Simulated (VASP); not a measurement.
A run of VASP 6.6.1 is set up as follows.

INCAR

```
PREC     = Accurate       # precision mode
ENCUT    = 500            # plane-wave cutoff, eV
EDIFF    = 1E-6           # SCF threshold, eV
ISMEAR   = 0              # smearing method
SIGMA    = 0.05           # smearing width, eV
LREAL    = False          # projectors in reciprocal space
LASPH    = True           # aspherical terms in the spheres
NELM     = 120            # most SCF steps
ALGO     = Normal         # electronic algorithm
ISIF     = 2              # what is computed and relaxed
LWAVE    = False          # write WAVECAR
LCHARG   = False          # write CHGCAR
GGA      = PE             # functional
IVDW     = 12             # dispersion correction
NBANDS   = 36             # bands
GGA_COMPAT= False
```

Contents of KPOINTS:

```
Automatic mesh
0
Gamma
  5 7 3
```

Contents of POSCAR:

```
Si
1.0
    5.4695214896      0.0000000000      0.0000000000
    0.0000000000      2.7347607448     -2.7347607448
    0.6836901862      8.5461273276      7.8624371414
Si
12
Direct
    0.4687520833     -0.0312479167      0.2499833333
   -0.0520812500      0.4479187500      0.4166500000
    0.4270854167     -0.0729145833      0.5833166667
   -0.0937479167      0.4062520833      0.7499833333
    0.3854187500     -0.1145812500      0.9166500000
   -0.0104145833      0.4895854167      0.0833166667
    0.6979187500     -0.0520812500      0.4166500000
    0.1770854167      0.4270854167      0.5833166667
    0.6562520833     -0.0937479167      0.7499833333
    0.1354187500      0.3854187500      0.9166500000
    0.7395854167     -0.0104145833      0.0833166667
    0.2187520833      0.4687520833      0.2499833333
```

Potentials or basis: VASP PAW PBE potentials, release 64 (Si).

Launch:

```sh
$ cat potpaw_PBE.64/Si/POTCAR > POTCAR
$ mpirun -np 1 vasp_std > vasp.out
```

Question: Estimate the dispersion energy per atom.

Answer: -0.315 eV.

Question: Predict the pressure.

Answer: -0.5 GPa.

Question: Predict the band gap on the k mesh.

Answer: Zero (bands 24 and 25 overlap by 0.32 eV).

Question: Estimate the largest force.

Answer: 3.388 eV/Å.

Forces on the atoms (eV/Å):
```
Si   0.027 -0.100  0.106
Si  -0.167 -0.046 -0.020
Si   0.101 -0.027 -0.029
Si  -0.212  0.022 -0.093
Si   1.250  0.111 -0.453
Si  -1.870  2.229  1.735
Si  -0.101  0.027  0.029
Si   0.167  0.046  0.020
Si  -0.027  0.100 -0.106
Si   1.870 -2.229 -1.735
Si  -1.250 -0.111  0.453
Si   0.212 -0.022  0.093
```

Caveat: three body term missing; semilocal functionals underestimate gaps, and a narrow one can read as zero; forces of over 1 eV/Å act on the atoms, so gaps and moduli don't describe the material at rest.

The PBE+D3(BJ) single point behind this (12 atoms in its input) took 9.3 min of wall time on one MPI rank of virtual AMD Turin. The host was shared with other jobs, which can slow a run.
